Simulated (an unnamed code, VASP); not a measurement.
## SrO: VASP beside the unnamed code

POSCAR

```
SrO
1.0
    0.0000000000      2.6443896353      2.6443896353
    2.6443896353      0.0000000000      2.6443896353
    2.6443896353      2.6443896353      0.0000000000
Sr O
1 1
Direct
    0.0000000000      0.0000000000      0.0000000000
    0.5000000000      0.5000000000      0.5000000000
```

File INCAR.step1:

```
SYSTEM = SrO
ALGO = Normal ; EDIFF = 1E-5
ENCUT = 520 ; GGA = PE
ISIF = 2 ; ISMEAR = 0
LASPH = .True. ; LREAL = .False.
LWAVE = .True. ; NBANDS = 15
NELM = 80 ; PREC = Accurate
SIGMA = 0.01
```

Contents of INCAR.step2:

```
SYSTEM = SrO
ALGO = Normal ; EDIFF = 1E-6
ENCUT = 520 ; GGA = PE
HFSCREEN = 0.2079 ; ISIF = 2
ISMEAR = 0 ; ISTART = 1
LASPH = .True. ; LCHARG = .True.
LELF = .True. ; LHFCALC = .True.
LREAL = .False. ; LVHAR = .True.
LWAVE = .False. ; NBANDS = 15
NELM = 80 ; PREC = Accurate
PRECFOCK = Normal ; SIGMA = 0.01
```

File KPOINTS:

```
k-points
0
Gamma
  6 6 6
  0 0 0
```

Input for the unnamed code:

```yaml
crystal:
  lattice:
    - [0.0, 2.6443896353, 2.6443896353]
    - [2.6443896353, 0.0, 2.6443896353]
    - [2.6443896353, 2.6443896353, 0.0]
  atoms:
    - { symbol: Sr, position: [0.0, 0.0, 0.0] }
    - { symbol: O, position: [0.5, 0.5, 0.5] }
kpoints:
  mp_grid: { grid: [6, 6, 6] }
  band_path:
    path:
      - [0.0, 0.0, 0.0]
      - [0.5, 0.0, 0.5]
      - [0.625, 0.25, 0.625]
      - [0.375, 0.375, 0.75]
      - [0.5, 0.5, 0.5]
      - [0.5, 0.25, 0.75]
      - [0.0, 0.5, 0.5]
    npoints: 1
hamiltonian:
  xc: hse06
scf:
  occupations: { method: fixed }
  n_extra_bands: 4
output:
  forces: true
  stress: true
  eigenvalues: true
```

Change from the starting cell: hydrostatic strain +2.5%.

Alike in both runs: task single point; functional HSE06; k mesh 6 × 6 × 6; no spin polarisation.

|  | VASP | unnamed code |
| --- | --- | --- |
| version | VASP 6.6.1 | unnamed code |
| potentials or method | VASP PAW PBE potentials, release 64 (Sr_sv, O) | plane waves, PAW |
| plane-wave cutoff (eV) | 520 | 420 |
| occupations | gaussian, width 0.01 eV | fixed |
| valence electrons in the cell | 16 | 16 |

|  | VASP | unnamed code | unnamed code less VASP |
| --- | --- | --- | --- |
| gap on the k mesh at the Fermi level (eV) | 4.74 | 4.79 | +0.043 |
| pressure (GPa) | -5.7 | -6.0 | -0.37 |

The unnamed code's warnings: stress exchange threshold loose, stress scf threshold loose.

Cost of the runs:

|  | VASP | unnamed code |
| --- | --- | --- |
| wall time | not given | 20 s |
| run on | 1 core | 4 threads |
| processor | Intel Xeon 8259CL | Intel Xeon at 2.7 GHz |
| launch command | `mpirun -np 1 vasp_std > vasp.out` | `dft run input.yaml --threads 4 --pin off --max-ram 4608MiB --backend cpu --events-out ev --progress --plain --runs-dir out` |

Each time is that of a single run on a shared host, so it is rough. A run may also have computed things that aren't shown. The unnamed code was a development build.
